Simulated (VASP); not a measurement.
# Li27TeH26 (a cell with a defect) in VASP: relaxation of the atoms with PBE

Aim: the relaxation of the atoms of Li27TeH26 (a cell with a defect) with PBE.

Program: VASP 6.6.1. These are calculated values, not measurements. Logs are shortened: lines on timing, memory, paths and dates and some standing lists are left out, and cuts for length are marked.

## 1. The cell of the first run

The cell holds a defect, 54 atoms: a = 8.641 Å, b = 8.641 Å, c = 8.641 Å, α = 60.00°, β = 60.00°, γ = 60.00°.

## 2. Relaxation of the atoms, PBE

The input, INCAR:

```
PREC     = Accurate       # precision mode
ENCUT    = 520            # plane-wave cutoff, eV
EDIFF    = 1E-6           # SCF threshold, eV
ISMEAR   = -1             # smearing method
SIGMA    = 0.01           # smearing width, eV
LREAL    = Auto         
LASPH    = True           # aspherical terms in the spheres
NELM     = 60             # most SCF steps
ALGO     = Normal         # electronic algorithm
ISIF     = 2              # what is computed and relaxed
LWAVE    = False          # write WAVECAR
LCHARG   = False          # write CHGCAR
GGA      = PE             # functional
IBRION   = 2              # ionic algorithm
NSW      = 60             # ionic steps
EDIFFG   = -0.03          # ionic threshold
NELECT   = 114.0        
KPAR     = 4
```

The input, KPOINTS:

```
Automatic mesh
0
Gamma
  3 3 3
```

The input, POSCAR:

```
Li27TeH26
1.0
    0.0000000000      6.1102500000      6.1102500000
    6.1102500000      0.0000000000      6.1102500000
    6.1102500000      6.1102500000      0.0000000000
Li Te H
27 1 26
Direct
    0.0000000000      0.0000000000      0.0000000000
    0.0000000000      0.0000000000      0.3333333333
    0.0000000000      0.0000000000      0.6666666667
    0.0000000000      0.3333333333      0.0000000000
    0.0000000000      0.3333333333      0.3333333333
    0.0000000000      0.3333333333      0.6666666667
    0.0000000000      0.6666666667      0.0000000000
    0.0000000000      0.6666666667      0.3333333333
    0.0000000000      0.6666666667      0.6666666667
    0.3333333333      0.0000000000      0.0000000000
    0.3333333333      0.0000000000      0.3333333333
    0.3333333333      0.0000000000      0.6666666667
    0.3333333333      0.3333333333      0.0000000000
    0.3333333333      0.3333333333      0.3333333333
    0.3333333333      0.3333333333      0.6666666667
    0.3333333333      0.6666666667      0.0000000000
    0.3333333333      0.6666666667      0.3333333333
    0.3333333333      0.6666666667      0.6666666667
    0.6666666667      0.0000000000      0.0000000000
    0.6666666667      0.0000000000      0.3333333333
    0.6666666667      0.0000000000      0.6666666667
    0.6666666667      0.3333333333      0.0000000000
    0.6666666667      0.3333333333      0.3333333333
    0.6666666667      0.3333333333      0.6666666667
    0.6666666667      0.6666666667      0.0000000000
    0.6666666667      0.6666666667      0.3333333333
    0.6666666667      0.6666666667      0.6666666667
    0.1666666667      0.1666666667      0.1666666667
    0.1666666667      0.1666666667      0.5000000000
    0.1666666667      0.1666666667      0.8333333333
    0.1666666667      0.5000000000      0.1666666667
    0.1666666667      0.5000000000      0.5000000000
    0.1666666667      0.5000000000      0.8333333333
    0.1666666667      0.8333333333      0.1666666667
    0.1666666667      0.8333333333      0.5000000000
    0.1666666667      0.8333333333      0.8333333333
    0.5000000000      0.1666666667      0.1666666667
    0.5000000000      0.1666666667      0.5000000000
    0.5000000000      0.1666666667      0.8333333333
    0.5000000000      0.5000000000      0.1666666667
    0.5000000000      0.5000000000      0.5000000000
    0.5000000000      0.5000000000      0.8333333333
    0.5000000000      0.8333333333      0.1666666667
    0.5000000000      0.8333333333      0.5000000000
    0.5000000000      0.8333333333      0.8333333333
    0.8333333333      0.1666666667      0.1666666667
    0.8333333333      0.1666666667      0.5000000000
    0.8333333333      0.1666666667      0.8333333333
    0.8333333333      0.5000000000      0.1666666667
    0.8333333333      0.5000000000      0.5000000000
    0.8333333333      0.5000000000      0.8333333333
    0.8333333333      0.8333333333      0.1666666667
    0.8333333333      0.8333333333      0.5000000000
    0.8333333333      0.8333333333      0.8333333333
```

Potentials or basis: VASP PAW PBE potentials, release 64 (Li_sv, Te, H).

Launch:

```console
> cat potpaw_PBE.64/Li_sv/POTCAR potpaw_PBE.64/Te/POTCAR potpaw_PBE.64/H/POTCAR > POTCAR
> mpirun -np 4 vasp_std > vasp.out
```

OUTCAR:

```text
PREC = Accurate
   ENCUT = 520
   EDIFF = 1E-6
   ISMEAR = -1
   LREAL = Auto
   LASPH = True
   NELM = 60
   ISIF = 2
   GGA = PE
   IBRION = 2
   NSW = 60
   EDIFFG = -0.03
   NELECT = 114.0

 ion  position               nearest neighbor table
   1  0.000  0.000  0.000-
   2  0.000  0.000  0.333-  28 2.04
   3  0.000  0.000  0.667-
   4  0.000  0.333  0.000-  28 2.04
   5  0.000  0.333  0.333-  28 2.04
   6  0.000  0.333  0.667-
   7  0.000  0.667  0.000-
   8  0.000  0.667  0.333-
   9  0.000  0.667  0.667-
  10  0.333  0.000  0.000-  28 2.04
  11  0.333  0.000  0.333-  28 2.04
  12  0.333  0.000  0.667-
  13  0.333  0.333  0.000-  28 2.04
  14  0.333  0.333  0.333-
  15  0.333  0.333  0.667-
  16  0.333  0.667  0.000-
  17  0.333  0.667  0.333-
  18  0.333  0.667  0.667-
  19  0.667  0.000  0.000-
  20  0.667  0.000  0.333-
  21  0.667  0.000  0.667-
  22  0.667  0.333  0.000-
  23  0.667  0.333  0.333-
  24  0.667  0.333  0.667-
  25  0.667  0.667  0.000-
  26  0.667  0.667  0.333-
  27  0.667  0.667  0.667-
  28  0.167  0.167  0.167-   5 2.04  11 2.04  13 2.04  10 2.04   4 2.04   2 2.04
  29  0.167  0.167  0.500-
  30  0.167  0.167  0.833-
  31  0.167  0.500  0.167-
  32  0.167  0.500  0.500-
  33  0.167  0.500  0.833-
  34  0.167  0.833  0.167-
[... 18 lines left out ...]
  53  0.833  0.833  0.500-
  54  0.833  0.833  0.833-

  LATTYP: Found a face centered cubic cell.
 ALAT       =    12.2205000000

  Lattice vectors:

 A1 = (   0.0000000000,   6.1102500000,   6.1102500000)
 A2 = (   6.1102500000,   0.0000000000,   6.1102500000)
 A3 = (   6.1102500000,   6.1102500000,   0.0000000000)

Analysis of symmetry for initial positions (statically):
=====================================================================
 Subroutine PRICEL returns:
 Original cell was already a primitive cell.

 Routine SETGRP: Setting up the symmetry group for a
 face centered cubic supercell.

 Subroutine GETGRP returns: Found 48 space group operations
 (whereof  6 operations were pure point group operations)
 out of a pool of 48 trial point group operations.

The static configuration has the point symmetry C_3v.
 The point group associated with its full space group is O_h .

Analysis of symmetry for dynamics (positions and initial velocities):
=====================================================================
 Subroutine PRICEL returns:
 Original cell was already a primitive cell.

 Routine SETGRP: Setting up the symmetry group for a
 face centered cubic supercell.

 Subroutine GETGRP returns: Found 48 space group operations
 (whereof  6 operations were pure point group operations)
 out of a pool of 48 trial point group operations.

The dynamic configuration has the point symmetry C_3v.
 The point group associated with its full space group is O_h .

 Subroutine INISYM returns: Found 48 space group operations
 (whereof  6 operations are pure point group operations),
 and found     1 'primitive' translations

----------------------------------------------------------------------------------------

                                     Primitive cell

  volume of cell :     456.2543

  direct lattice vectors                    reciprocal lattice vectors
     0.000000000  6.110250000  6.110250000    -0.081829712  0.081829712  0.081829712
[... 128 lines left out ...]

  Cartesian coordinates                     Fractional coordinates (reciprocal lattice)
    -0.027276571  0.027276571  0.027276571     0.333333333  0.000000000  0.000000000
     0.027276571 -0.027276571  0.027276571     0.000000000  0.333333333  0.000000000
     0.027276571  0.027276571 -0.027276571     0.000000000  0.000000000  0.333333333

  Length of vectors
     0.047244406  0.047244406  0.047244406

  Shift w.r.t. Gamma in fractional coordinates (k-lattice)
     0.000000000  0.000000000  0.000000000

 Subroutine IBZKPT returns following result:
 ===========================================

 Found      4 irreducible k-points:

 Following reciprocal coordinates:
            Coordinates               Weight
  0.000000  0.000000  0.000000      1.000000
  0.333333  0.000000  0.000000      8.000000
  0.333333  0.333333  0.000000      6.000000
 -0.333333  0.333333  0.000000     12.000000
   k-points           NKPTS =      4   k-points in BZ     NKDIM =      4   number of bands    NBANDS=     85
   number of dos      NEDOS =    301   number of ions     NIONS =     54
   total plane-waves  NPLWV = 262144
   dimension x,y,z NGX =    64 NGY =   64 NGZ =   64
   dimension x,y,z NGXF=   128 NGYF=  128 NGZF=  128
   ions per type =              27   1  26
   NGX,Y,Z   is equivalent  to a cutoff of  12.31, 12.31, 12.31 a.u.
   NGXF,Y,Z  is equivalent  to a cutoff of  24.63, 24.63, 24.63 a.u.
 SYSTEM =  unknown system
   PREC   = accura    normal or accurate (medium, high low for compatibility)
   ISTART =      0    job   : 0-new  1-cont  2-samecut
   ICHARG =      2    charge: 1-file 2-atom 10-const
   ISPIN  =      1    spin polarized calculation?
   LNONCOLLINEAR =      F non collinear calculations
   LSORBIT =      F    spin-orbit coupling
   LASPH  =      T    aspherical Exc in radial PAW
   ENCUT  =  520.0 eV  38.22 Ry    6.18 a.u.  16.07 16.07 16.07*2*pi/ulx,y,z
   NELM   =     60;   NELMIN=  2; NELMDL= -5     # of ELM steps
   EDIFF  = 0.1E-05   stopping-criterion for ELM
   LREAL  =      T    real-space projection
   EDIFFG = -.3E-01   stopping-criterion for IOM
   NSW    =     60    number of steps for IOM
   IBRION =      2    ionic relax: 0-MD 1-quasi-New 2-CG
   NFREE  =      1    steps in history (QN), initial steepest desc. (CG)
   ISIF   =      2    stress and relaxation
   ISYM   =      2    0-nonsym 1-usesym 2-fastsym
   POTIM  = 0.5000    time-step for ionic-motion
   TEBEG  =    0.0;   TEEND  =   0.0 temperature during run
   PSTRESS=    0.0 pullay stress
   NELECT =     114.0000    total number of electrons
   NUPDOWN=      -1.0000    fix difference up-down
   EMIN   =  10.00;   EMAX   =-10.00  energy-range for DOS
   EFERMI =   0.00;   METHOD = LEGACY
   ISMEAR =    -1;   SIGMA  =   0.01  broadening in eV -4-tet -1-fermi 0-gaus
   EFERMI_NEDOS =   21; number of points for ismear=-14 and -15
   IALGO  =     38    algorithm
   IMIX   =      4    mixing-type and parameters
     AMIX     =   0.40;   BMIX     =  1.00
     AMIX_MAG =   1.60;   BMIX_MAG =  1.00
  volume/ion in A,a.u.               =       8.45        57.02
  Fermi-wavevector in a.u.,A,eV,Ry     =   1.031116  1.948526 14.465713  1.063200
  Thomas-Fermi vector in A             =   2.165248
   LORBIT       =      0    0 simple, 1 ext, 2 COOP (PROOUT), +10 PAW based schemes
   GGA     = PE    functional components
   LHFCALC =     F    Hartree Fock is set to
   AEXX    =    0.0000 exact exchange contribution
   IVDW    =     0    specifies the selected vdW correction
   LEPSILON=     F    determine dielectric tensor
   LRPA    =     F    only Hartree local field effects (RPA)
 conjugate gradient relaxation of ions
 non-spin polarized calculation
  energy-cutoff  :      520.00
  volume of cell :      456.25
 maximum number of plane-waves:     12339
   NGX = 33   NGY = 33   NGZ = 33

--------------------------------------- Ionic step        1  -------------------------------------------

 number of electron     114.0000001 magnetization

 Free energy of the ion-electron system (eV)
  ---------------------------------------------------
  ext. energy  EPLUGINS =         0.00000000
  ---------------------------------------------------
  free energy    TOTEN  =      -155.14236509 eV

  energy without entropy =     -155.14236509  energy(sigma->0) =     -155.14236509

------------------------ aborting loop because EDIFF is reached ----------------------------------------

  FORCE on cell =-STRESS in cart. coord.  units (eV):
  Direction    XX          YY          ZZ          XY          YZ          ZX
  --------------------------------------------------------------------------------------
  -------------------------------------------------------------------------------------
  Total       23.0224903     23.0224903     23.0224903      0.0000000     -0.0000000     -0.0000000
  in kB       80.8455175     80.8455175     80.8455175      0.0000000     -0.0000000     -0.0000000
  external PRESSURE =      80.8455175 kB  Pullay stress =       0.0000000 kB
[... 245 lines left out ...]
  FREE ENERGIE OF THE ION-ELECTRON SYSTEM (eV)
  ---------------------------------------------------
  free  energy   TOTEN  =      -159.0742260440 eV

  energy  without entropy=     -159.0742260440  energy(sigma->0) =     -159.07422604

[... ionic steps 4 to 7 ...]

--------------------------------------- Ionic step        8  -------------------------------------------

 number of electron     114.0000033 magnetization

------------------------ aborting loop because EDIFF is reached ----------------------------------------
[... 171 lines left out ...]
--------------------------------------- Ionic step       10  -------------------------------------------

 number of electron     114.0000044 magnetization

 Free energy of the ion-electron system (eV)
  ---------------------------------------------------
  ext. energy  EPLUGINS =         0.00000000
  ---------------------------------------------------
  free energy    TOTEN  =      -159.75116231 eV

  energy without entropy =     -159.75116231  energy(sigma->0) =     -159.75116231

 E-fermi :   1.7978     XC(G=0):  -8.6482

 val. band max:        1.4489668156   @ k =   0.0000   0.0000   0.0000
 cond. band min:       3.8700325055   @ k =  -0.3333   0.3333   0.0000
 fundamental gap:      2.4210656899
 Fermi energy:         1.7977765039

 k-point     1 :       0.0000    0.0000    0.0000
  band No.  band energies     occupation
      1     -43.9556      2.00000
      2     -43.9514      2.00000
      3     -43.9425      2.00000
      4     -43.9425      2.00000
      5     -43.9425      2.00000
      6     -43.9423      2.00000
[... 277 lines left out ...]
     68       5.7285      0.00000
     69       5.8645      0.00000
 [bands above 69 left out]

------------------------ aborting loop because EDIFF is reached ----------------------------------------

  FORCE on cell =-STRESS in cart. coord.  units (eV):
  Direction    XX          YY          ZZ          XY          YZ          ZX
  --------------------------------------------------------------------------------------
  -------------------------------------------------------------------------------------
  Total       13.0191049     13.0191049     13.0191049      0.0000000      0.0000000      0.0000000
  in kB       45.7177420     45.7177420     45.7177420      0.0000000      0.0000000      0.0000000
  external PRESSURE =      45.7177420 kB  Pullay stress =       0.0000000 kB
[... 69 lines left out ...]
  FREE ENERGIE OF THE ION-ELECTRON SYSTEM (eV)
  ---------------------------------------------------
  free  energy   TOTEN  =      -159.7511623132 eV

  energy  without entropy=     -159.7511623132  energy(sigma->0) =     -159.75116231

 reached required accuracy - stopping structural energy minimisation
```

It took 13 min on 4 MPI ranks of Intel Xeon Platinum 8175M at 2.50GHz (Skylake/Cascade Lake), shared host; peak memory 0.72 GiB.

Results:

- Free energy: -159.7512 eV
- Energy gained by relaxing: 85.3 meV/atom
- Ionic steps: 10
- Largest force after relaxing: 0.026 eV/Å

Forces in eV/Å, atoms in the order of the input:
```
Li  -0.010 -0.010 -0.010
Li   0.000  0.000  0.026
Li   0.010  0.010 -0.010
Li   0.000  0.026  0.000
Li  -0.026  0.000  0.000
Li   0.012 -0.012  0.000
Li   0.010 -0.010  0.010
Li   0.012  0.000 -0.012
Li   0.000 -0.012 -0.012
Li   0.026  0.000  0.000
Li   0.000 -0.026  0.000
Li  -0.012  0.012  0.000
Li   0.000  0.000 -0.026
Li   0.010  0.010  0.010
Li  -0.010 -0.010  0.010
Li  -0.012  0.000  0.012
Li  -0.010  0.010 -0.010
Li   0.000  0.012  0.012
Li  -0.010  0.010  0.010
Li   0.000  0.012 -0.012
Li  -0.012  0.000 -0.012
Li   0.000 -0.012  0.012
Li   0.010 -0.010 -0.010
Li   0.012  0.000  0.012
Li  -0.012 -0.012  0.000
Li   0.012  0.012  0.000
Li   0.000  0.000  0.000
Te   0.000  0.000  0.000
H    0.000  0.000  0.000
H    0.000  0.000  0.000
H    0.000  0.000  0.000
H    0.009 -0.009 -0.009
H    0.000  0.000  0.000
H    0.000  0.000  0.000
H    0.000  0.000  0.000
H   -0.009  0.009  0.009
H    0.000  0.000  0.000
H   -0.009  0.009 -0.009
H    0.000  0.000  0.000
H   -0.009 -0.009  0.009
H    0.009  0.009  0.009
H    0.000  0.000 -0.003
H    0.000  0.000  0.000
H    0.000 -0.003  0.000
H    0.003  0.000  0.000
H    0.000  0.000  0.000
H    0.000  0.000  0.000
H    0.009 -0.009  0.009
H    0.000  0.000  0.000
H   -0.003  0.000  0.000
H    0.000  0.003  0.000
H    0.009  0.009 -0.009
H    0.000  0.000  0.003
H   -0.009 -0.009 -0.009
```

Step by step:
```
step  energy change (eV)  largest force (eV/Å)  pressure (GPa)
   1              0.0000                4.3994            8.08
   2             -3.5184                1.1551            5.36
   3             -3.9319                0.5817            4.58
   4             -3.9516                0.5347            4.66
   5             -4.2352                0.4278            4.61
   6             -4.5618                0.1651            4.63
   7             -4.5636                0.1291            4.62
   8             -4.5932                0.0718            4.59
   9             -4.6036                0.0956            4.56
  10             -4.6088                0.0259            4.57
```

Levels at points of the mesh, in eV from the Fermi level:
| k point | band 55 | band 56 | band 57 | band 58 | band 59 | band 60 |
| --- | --- | --- | --- | --- | --- | --- |
| (0.00, 0.00, 0.00) | -0.35 | -0.35 | -0.35 | 3.12 | 3.12 | 3.12 |

Caveat: the cell carries a net charge on a neutralising background, which shifts energy and pressure; the cell is charged against a uniform background, so pressure and absolute levels hang on convention; the cutoff is under 1.25 times the usual one of these potentials, so pressure, stress and relaxed cells hold a basis-set (Pulay) error; spin-orbit coupling is left out, which moves the levels of the heavy elements.
